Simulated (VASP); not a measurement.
# GaN (I-4m2) in VASP: further runs

Runs on GaN. Level: r2SCAN. Tasks: single point.

Program: VASP 6.6.1. These are calculated values, not measurements. Logs are shortened: lines on timing, memory, paths and dates and some standing lists are left out, and cuts for length are marked.

## 1. The cell of the first run

The structure is tetragonal, space group I-4m2 (No. 119). The conventional cell has a = 3.087 Å, b = 3.087 Å, c = 4.803 Å, α = 90.00°, β = 90.00°, γ = 90.00°. Within 2.6 Å of Ga (site symmetry -4m2) lie 4 N at 1.96 Å. Within 2.6 Å of N (site symmetry -4m2) lie 4 Ga at 1.96 Å.

## 2. Single point, r2SCAN

POSCAR

```
GaN
1.0
    0.0000000000      2.1830320799      2.4013352879
    2.1830320799      0.0000000000      2.4013352879
    2.1830320799      2.1830320799      0.0000000000
Ga N
1 1
Direct
    0.0000000000      0.0000000000      0.0000000000
    0.7500000000      0.7500000000      0.7500000000
```

INCAR.step1

```
ALGO     = Normal         # electronic algorithm
EDIFF    = 1E-4           # SCF threshold, eV
ENCUT    = 520            # plane-wave cutoff, eV
GGA      = PE             # functional
ISMEAR   = 0              # smearing method
LASPH    = T              # aspherical terms in the spheres
LCHARG   = F              # write CHGCAR
LREAL    = F              # projectors in reciprocal space
LWAVE    = T              # write WAVECAR
NBANDS   = 16             # bands
NELM     = 100            # most SCF steps
PREC     = Accurate       # precision mode
SIGMA    = 0.05           # smearing width, eV
```

INCAR.step2

```
ALGO     = Normal         # electronic algorithm
EDIFF    = 1E-6           # SCF threshold, eV
ENCUT    = 520            # plane-wave cutoff, eV
ISIF     = 2              # what is computed and relaxed
ISMEAR   = 0              # smearing method
ISTART   = 1            
LASPH    = T              # aspherical terms in the spheres
LCHARG   = F              # write CHGCAR
LMIXTAU  = T            
LREAL    = F              # projectors in reciprocal space
LWAVE    = F              # write WAVECAR
METAGGA  = R2SCAN         # meta-GGA
NBANDS   = 16             # bands
NELM     = 100            # most SCF steps
PREC     = Accurate       # precision mode
SIGMA    = 0.05           # smearing width, eV
```

KPOINTS

```
k-points
0
Gamma
  12 12 12
```

Potentials or basis: VASP PAW PBE potentials, release 64 (Ga_d, N).

Run with:

```console
$ cat potpaw_PBE.64/Ga_d/POTCAR potpaw_PBE.64/N/POTCAR > POTCAR
$ cp INCAR.step1 INCAR
$ mpirun -np 1 vasp_std > vasp.out
$ cp INCAR.step2 INCAR
$ mpirun -np 1 vasp_std > vasp.out
```

OUTCAR:

```text
EDIFF = 1E-6
   ENCUT = 520
   ISIF = 2
   ISMEAR = 0
   ISTART = 1
   LASPH = T
   LREAL = F
   METAGGA = R2SCAN
   NELM = 100
   PREC = Accurate

 ion  position               nearest neighbor table
   1  0.000  0.000  0.000-   2 1.96   2 1.96   2 1.96   2 1.96
   2  0.750  0.750  0.750-   1 1.96   1 1.96   1 1.96   1 1.96

  LATTYP: Found a body centered tetragonal cell.
 ALAT       =     3.0872735745
 C/A-ratio  =     1.5556349186

  Lattice vectors:

 A1 = (  -2.1830320799,   0.0000000000,   2.4013352879)
 A2 = (   2.1830320799,   0.0000000000,   2.4013352879)
 A3 = (   0.0000000000,   2.1830320799,  -2.4013352879)

Analysis of symmetry for initial positions (statically):
=====================================================================
 Subroutine PRICEL returns:
 Original cell was already a primitive cell.

 Routine SETGRP: Setting up the symmetry group for a
 body centered tetragonal supercell.

 Subroutine GETGRP returns: Found  8 space group operations
 (whereof  8 operations were pure point group operations)
 out of a pool of 16 trial point group operations.

The static configuration has the point symmetry D_2d.

Analysis of symmetry for dynamics (positions and initial velocities):
=====================================================================
 Subroutine PRICEL returns:
 Original cell was already a primitive cell.

 Routine SETGRP: Setting up the symmetry group for a
 body centered tetragonal supercell.

 Subroutine GETGRP returns: Found  8 space group operations
 (whereof  8 operations were pure point group operations)
 out of a pool of 16 trial point group operations.

The dynamic configuration has the point symmetry D_2d.

 Subroutine INISYM returns: Found  8 space group operations
 (whereof  8 operations are pure point group operations),
 and found     1 'primitive' translations

----------------------------------------------------------------------------------------

                                     Primitive cell

  volume of cell :      22.8877

  direct lattice vectors                    reciprocal lattice vectors
     0.000000000  2.183032080  2.401335288    -0.229039236  0.229039236  0.208217487
     2.183032080  0.000000000  2.401335288     0.229039236 -0.229039236  0.208217487
     2.183032080  2.183032080  0.000000000     0.229039236  0.229039236 -0.208217487

  length of vectors
     3.245310498  3.245310498  3.087273574     0.385061638  0.385061638  0.385061638

  position of ions in fractional coordinates (direct lattice)
     0.000000000  0.000000000  0.000000000
     0.750000000  0.750000000  0.750000000

  ion indices of the primitive-cell ions
   primitive index   ion index
                 1           1
                 2           2

----------------------------------------------------------------------------------------

 KPOINTS: k-points

Automatic generation of k-mesh.
 Grid dimensions read from file:
 generate k-points for:   12   12   12

 Generating k-lattice:

  Cartesian coordinates                     Fractional coordinates (reciprocal lattice)
    -0.019086603  0.019086603  0.017351457     0.083333333  0.000000000  0.000000000
     0.019086603 -0.019086603  0.017351457     0.000000000  0.083333333  0.000000000
     0.019086603  0.019086603 -0.017351457     0.000000000  0.000000000  0.083333333

  Length of vectors
     0.032088470  0.032088470  0.032088470

  Shift w.r.t. Gamma in fractional coordinates (k-lattice)
     0.000000000  0.000000000  0.000000000

 Subroutine IBZKPT returns following result:
 ===========================================

 Found    163 irreducible k-points:

 Following reciprocal coordinates:
            Coordinates               Weight
  0.000000  0.000000  0.000000      1.000000
  0.083333 -0.000000  0.000000      8.000000
  0.166667  0.000000  0.000000      8.000000
  0.250000  0.000000  0.000000      8.000000
  0.333333  0.000000  0.000000      8.000000
  0.416667  0.000000  0.000000      8.000000
[... 16 lines left out ...]
  0.500000  0.166667  0.000000      8.000000
[... 43 lines left out ...]

 val. band max:        5.1954327630   @ k =   0.0000   0.0000   0.0000
 cond. band min:       7.0990631889   @ k =   0.0000   0.0000   0.0000
 fundamental gap:      1.9036304260
 Fermi energy:         5.4424137302

 k-point     1 :       0.0000    0.0000    0.0000
  band No.  band energies     occupation
      1     -11.6920      2.00000
      2      -8.9044      2.00000
      3      -8.7940      2.00000
      4      -8.7940      2.00000
      5      -8.4910      2.00000
      6      -8.4903      2.00000
[... 8 lines left out ...]
     15      23.2136      0.00000
     16      23.6187      0.00000

 k-point     2 :       0.0833   -0.0000    0.0000
  band No.  band energies     occupation
      1     -11.6136      2.00000
      2      -8.8873      2.00000
      3      -8.7844      2.00000
      4      -8.7752      2.00000
      5      -8.4936      2.00000
      6      -8.4885      2.00000
[... 8 lines left out ...]
     15      24.0161      0.00000
     16      24.7512      0.00000

 k-point     3 :       0.1667    0.0000    0.0000
  band No.  band energies     occupation
      1     -11.4022      2.00000
      2      -8.8461      2.00000
      3      -8.7599      2.00000
      4      -8.6951      2.00000
      5      -8.4989      2.00000
      6      -8.4791      2.00000
[... 8 lines left out ...]
     15      23.5704      0.00000
     16      23.6073      0.00000

 k-point     4 :       0.2500    0.0000    0.0000
  band No.  band energies     occupation
      1     -11.1294      2.00000
      2      -8.8094      2.00000
      3      -8.7315      2.00000
      4      -8.5191      2.00000
      5      -8.5007      2.00000
      6      -8.4215      2.00000
[... 8 lines left out ...]
     15      23.1418      0.00000
     16      23.2565      0.00000
[... 324 lines left out ...]
 k-point    22 :       0.4167    0.1667    0.0000
  band No.  band energies     occupation
      1     -10.7578      2.00000
      2      -8.7466      2.00000
      3      -8.6533      2.00000
      4      -8.5085      2.00000
      5      -8.4664      2.00000
      6      -7.8132      2.00000
[... 8 lines left out ...]
     15      24.9743      0.00000
     16      26.6160      0.00000

 k-point    23 :       0.5000    0.1667    0.0000
  band No.  band energies     occupation
      1     -10.6638      2.00000
      2      -8.7533      2.00000
      3      -8.6516      2.00000
      4      -8.4768      2.00000
      5      -8.4707      2.00000
      6      -7.3568      2.00000
[... 8 lines left out ...]
     15      24.8662      0.00000
     16      26.4869      0.00000

 k-point    24 :      -0.4167    0.1667    0.0000
  band No.  band energies     occupation
      1     -10.6439      2.00000
      2      -8.7586      2.00000
      3      -8.6568      2.00000
      4      -8.4870      2.00000
      5      -8.4599      2.00000
      6      -7.2033      2.00000
[... 8 lines left out ...]
     15      24.8931      0.00000
     16      25.1449      0.00000

 [... further k-points ...]

------------------------ aborting loop because EDIFF is reached ----------------------------------------

  FORCE on cell =-STRESS in cart. coord.  units (eV):
  Direction    XX          YY          ZZ          XY          YZ          ZX
  --------------------------------------------------------------------------------------
  -------------------------------------------------------------------------------------
  Total        0.6397420      0.6397420     -1.5622344      0.0000000      0.0000000      0.0000000
  in kB       44.7829187     44.7829187   -109.3587995      0.0000000      0.0000000      0.0000000
  external PRESSURE =      -6.5976540 kB  Pullay stress =       0.0000000 kB

 VOLUME and BASIS-vectors are now :
 -----------------------------------------------------------------------------
  energy-cutoff  :      520.00
  volume of cell :       22.89
      direct lattice vectors                 reciprocal lattice vectors
     0.000000000  2.183032080  2.401335288    -0.229039236  0.229039236  0.208217487
     2.183032080  0.000000000  2.401335288     0.229039236 -0.229039236  0.208217487
     2.183032080  2.183032080  0.000000000     0.229039236  0.229039236 -0.208217487

 POSITION                                       TOTAL-FORCE (eV/Angst)
 -----------------------------------------------------------------------------------
      0.00000      0.00000      0.00000        -0.000000      0.000000      0.000000
      3.27455      3.27455      3.60200         0.000000     -0.000000     -0.000000
 -----------------------------------------------------------------------------------
    total drift:                               -0.000017     -0.000017     -0.000002

  FREE ENERGIE OF THE ION-ELECTRON SYSTEM (eV)
  ---------------------------------------------------
  free  energy   TOTEN  =       -21.8316786992 eV

  energy  without entropy=      -21.8316786992  energy(sigma->0) =      -21.83167870
```

Run time: 3.5 min. Hardware: 1 thread of AMD EPYC 7R32 (Zen 2), shared host; peak memory 0.16 GiB.

What came out:

| Quantity | Value |
| --- | --- |
| Free energy | -21.8317 eV |
| Pressure | -0.7 GPa |
| Band gap on the k mesh | 1.90 eV |

Levels at points of the mesh, in eV from the valence-band top:
```tsv
k point	band 7	band 8	band 9	band 10	band 11	band 12
(0.00, 0.00, 0.00)	-0.53	0.00	0.00	1.90	10.79	10.79
(0.50, 0.00, 0.00)	-7.30	-1.56	-0.77	4.72	9.28	10.47
(0.50, 0.50, 0.00)	-7.08	-2.43	-2.43	4.10	8.06	11.54
(0.50, 0.00, 0.50)	-6.01	-3.17	-3.14	3.42	6.56	12.79
```

Caveat: the stress differs along the axes, from -11 to 4 GPa; the PAW data sets were made with another functional, which shifts forces and pressure a little.

## 3. Single point, r2SCAN

POSCAR

```
GaN
1.0
    0.0000000000      2.6014764210      1.6909596737
    2.6014764210      0.0000000000      1.6909596737
    2.6014764210      2.6014764210      0.0000000000
Ga N
1 1
Direct
    0.0000000000      0.0000000000      0.0000000000
    0.7500000000      0.7500000000      0.7500000000
```

INCAR.step1

```
SYSTEM = GaN
PREC = Accurate
ENCUT = 520
ISMEAR = 0
SIGMA = 0.05
LREAL = .False.
LASPH = .True.
NELM = 100
NBANDS = 16
GGA = PE
ALGO = Normal
EDIFF = 1E-4
LWAVE = .True.
LCHARG = .False.
```

INCAR.step2

```
SYSTEM = GaN
PREC = Accurate
ENCUT = 520
EDIFF = 1E-7
ISMEAR = 0
SIGMA = 0.05
LREAL = .False.
LASPH = .True.
NELM = 100
ALGO = Normal
ISIF = 2
LWAVE = .False.
LCHARG = .False.
METAGGA = R2SCAN
LMIXTAU = .True.
NBANDS = 16
ISTART = 1
```

KPOINTS

```
Automatic mesh
0
Gamma
  12 12 12
  0 0 0
```

Potentials or basis: VASP PAW PBE potentials, release 64 (Ga_d, N).

Run with:

```console
$ cat potpaw_PBE.64/Ga_d/POTCAR potpaw_PBE.64/N/POTCAR > POTCAR
$ cp INCAR.step1 INCAR
$ mpirun -np 1 vasp_std > vasp.out
$ cp INCAR.step2 INCAR
$ mpirun -np 1 vasp_std > vasp.out
```

Wall time 4 min (1 thread of AMD EPYC 7R32 (Zen 2), shared host); peak memory 0.16 GiB.

Results (log left out):

```yaml
Free_energy: -21.1541 eV
Pressure: -11.9 GPa
Band_gap_on_the_k_mesh: 0.75 eV
```

Stress tensor (GPa, compression positive):
```
-23.84   0.00   0.00
  0.00 -23.84   0.00
  0.00   0.00  11.92
```

Levels at points of the mesh, in eV from the valence-band top:
```tsv
k point	band 7	band 8	band 9	band 10	band 11	band 12
(0.00, 0.00, 0.00)	-1.33	-1.33	0.00	0.75	10.89	11.90
(0.50, 0.00, 0.00)	-7.42	-2.80	-1.17	2.19	7.65	8.76
(0.50, 0.50, 0.00)	-5.27	-5.27	-3.60	1.38	3.53	12.49
(0.50, 0.00, 0.50)	-8.26	-1.80	-1.62	4.63	7.93	10.93
```

Caveat: the stress differs along the axes, from -24 to 12 GPa; semilocal functionals underestimate gaps, and a narrow one can read as zero; the PAW data sets were made with another functional, which shifts forces and pressure a little.

## 4. Single point, r2SCAN

POSCAR

```
GaN
1.0
    0.0000000000      1.9686141080      2.9529211620
    1.9686141080      0.0000000000      2.9529211620
    1.9686141080      1.9686141080      0.0000000000
Ga N
1 1
Direct
    0.0000000000      0.0000000000      0.0000000000
    0.7500000000      0.7500000000      0.7500000000
```

INCAR.step1

```
SYSTEM = GaN
  PREC = Accurate
  ENCUT = 520
  ISMEAR = 0
  SIGMA = 0.05
  LREAL = .FALSE.
  LASPH = .TRUE.
  NELM = 80
  NBANDS = 16
  GGA = PE
  ALGO = Normal
  EDIFF = 1E-4
  LWAVE = .TRUE.
  LCHARG = .FALSE.
```

INCAR.step2

```
SYSTEM = GaN
  PREC = Accurate
  ENCUT = 520
  EDIFF = 1E-6
  ISMEAR = 0
  SIGMA = 0.05
  LREAL = .FALSE.
  LASPH = .TRUE.
  NELM = 80
  ALGO = Normal
  ISIF = 2
  LWAVE = .FALSE.
  LCHARG = .FALSE.
  METAGGA = R2SCAN
  LMIXTAU = .TRUE.
  NBANDS = 16
  ISTART = 1
```

KPOINTS

```
regular mesh
0
G
  12 12 12
  0 0 0
```

Run with:

```console
$ cat potpaw_PBE.64/Ga_d/POTCAR potpaw_PBE.64/N/POTCAR > POTCAR
$ cp INCAR.step1 INCAR
$ mpirun -np 1 vasp_std > vasp.out
$ cp INCAR.step2 INCAR
$ mpirun -np 1 vasp_std > vasp.out
```

It took 4.6 min on 1 thread of AMD EPYC 7R32 (Zen 2), shared host; peak memory 0.17 GiB.

The run converged. Its results:

```
Free energy            : -20.1334 eV
Pressure               : -4.5 GPa
Band gap on the k mesh : zero (bands 9 and 10 overlap by 0.23 eV)
```

Stress tensor (GPa, compression positive):
```
 31.14   0.00   0.00
  0.00  31.14   0.00
  0.00   0.00 -75.76
```

Levels at points of the mesh, in eV from the Fermi level:
| k point | band 7 | band 8 | band 9 | band 10 | band 11 | band 12 |
| --- | --- | --- | --- | --- | --- | --- |
| (0.00, 0.00, 0.00) | -3.69 | -1.15 | -0.16 | -0.16 | 10.16 | 10.16 |
| (0.50, 0.00, 0.00) | -8.12 | -3.94 | -0.17 | 0.37 | 7.13 | 11.37 |
| (0.50, 0.50, 0.00) | -10.36 | -1.44 | -1.44 | 5.37 | 6.18 | 11.63 |
| (0.50, 0.00, 0.50) | -5.67 | -4.46 | -4.23 | 1.80 | 4.07 | 7.73 |

Caveat: the stress differs along the axes, from -76 to 31 GPa; semilocal functionals underestimate gaps, and a narrow one can read as zero; the PAW data sets were made with another functional, which shifts forces and pressure a little.

## 5. Single point, r2SCAN

POSCAR

```
GaN
1.0
    0.0000000000      2.2843743153      2.1929993427
    2.2843743153      0.0000000000      2.1929993427
    2.2843743153      2.2843743153      0.0000000000
Ga N
1 1
Direct
    0.0000000000      0.0000000000      0.0000000000
    0.7500000000      0.7500000000      0.7500000000
```

INCAR.step1

```
ALGO     = Normal         # electronic algorithm
EDIFF    = 1E-4           # SCF threshold, eV
ENCUT    = 520            # plane-wave cutoff, eV
GGA      = PE             # functional
ISMEAR   = 0              # smearing method
LASPH    = T              # aspherical terms in the spheres
LCHARG   = F              # write CHGCAR
LREAL    = F              # projectors in reciprocal space
LWAVE    = T              # write WAVECAR
NBANDS   = 16             # bands
NELM     = 60             # most SCF steps
PREC     = Accurate       # precision mode
SIGMA    = 0.05           # smearing width, eV
```

INCAR.step2

```
ALGO     = Normal         # electronic algorithm
EDIFF    = 1E-6           # SCF threshold, eV
ENCUT    = 520            # plane-wave cutoff, eV
ISIF     = 2              # what is computed and relaxed
ISMEAR   = 0              # smearing method
ISTART   = 1            
LASPH    = T              # aspherical terms in the spheres
LCHARG   = F              # write CHGCAR
LMIXTAU  = T            
LREAL    = F              # projectors in reciprocal space
LWAVE    = F              # write WAVECAR
METAGGA  = R2SCAN         # meta-GGA
NBANDS   = 16             # bands
NELM     = 60             # most SCF steps
PREC     = Accurate       # precision mode
SIGMA    = 0.05           # smearing width, eV
```

KPOINTS

```
k-points
0
Gamma
  12 12 12
```

Run with:

```console
$ cat potpaw_PBE.64/Ga_d/POTCAR potpaw_PBE.64/N/POTCAR > POTCAR
$ cp INCAR.step1 INCAR
$ mpirun -np 1 vasp_std > vasp.out
$ cp INCAR.step2 INCAR
$ mpirun -np 1 vasp_std > vasp.out
```

Wall time 3.4 min (1 thread of AMD EPYC 7R32 (Zen 2), shared host); peak memory 0.16 GiB.

It converged, with:

```
Free energy            : -21.8872 eV
Pressure               : -0.2 GPa
Band gap on the k mesh : 2.00 eV
```

Stress tensor (GPa, compression positive):
```
-1.83  0.00  0.00
 0.00 -1.83  0.00
 0.00  0.00  2.98
```

Levels at points of the mesh, in eV from the valence-band top:
```tsv
k point	band 5	band 6	band 7	band 8	band 9	band 10	band 11	band 12	band 13	band 14
(0.00, 0.00, 0.00)	-13.60	-13.60	-0.18	-0.18	0.00	2.00	10.81	10.94	10.94	18.45
(0.50, 0.00, 0.00)	-13.54	-12.47	-7.27	-1.26	-0.96	5.00	9.33	10.58	11.25	16.35
(0.50, 0.50, 0.00)	-13.51	-11.95	-6.03	-3.10	-3.10	3.49	6.66	12.87	14.68	14.68
(0.50, 0.00, 0.50)	-13.53	-12.16	-6.48	-2.80	-2.77	3.75	7.36	12.25	14.40	15.38
```

Caveat: the PAW data sets were made with another functional, which shifts forces and pressure a little.

## 6. Summary

| cell | gap on the mesh (eV) | pressure (GPa) |
| --- | --- | --- |
| a = 3.245, b = 3.245, c = 3.087 Å, angles 61.6, 61.6, 56.8°, 2 atoms | 1.90 | -0.7 |
| a = 3.103, b = 3.103, c = 3.679 Å, angles 53.6, 53.6, 72.7°, 2 atoms | 0.75 | -11.9 |
| a = 3.549, b = 3.549, c = 2.784 Å, angles 66.9, 66.9, 46.2°, 2 atoms | none | -4.5 |
| a = 3.167, b = 3.167, c = 3.231 Å, angles 59.3, 59.3, 61.3°, 2 atoms | 2.00 | -0.2 |

Alike in all rows: task single point; level r2SCAN; potentials or basis VASP PAW PBE potentials, release 64 (Ga_d, N); no spin polarisation; k mesh 12 × 12 × 12; cutoff (eV) 520; smearing gaussian 0.05 eV.

Caveats: the PAW data sets were made with another functional, which shifts forces and pressure a little; semilocal functionals underestimate gaps, and a narrow one can read as zero (at least some runs); the stress differs along the axes, from -11 to 4 GPa (at least some runs); the stress differs along the axes, from -24 to 12 GPa (at least some runs); the stress differs along the axes, from -76 to 31 GPa (at least some runs).

Total energies depend on the potentials used, so only differences within one code and one set of settings carry meaning.

The gap in the log of VASP goes by the Fermi energy; the results here count the filled bands.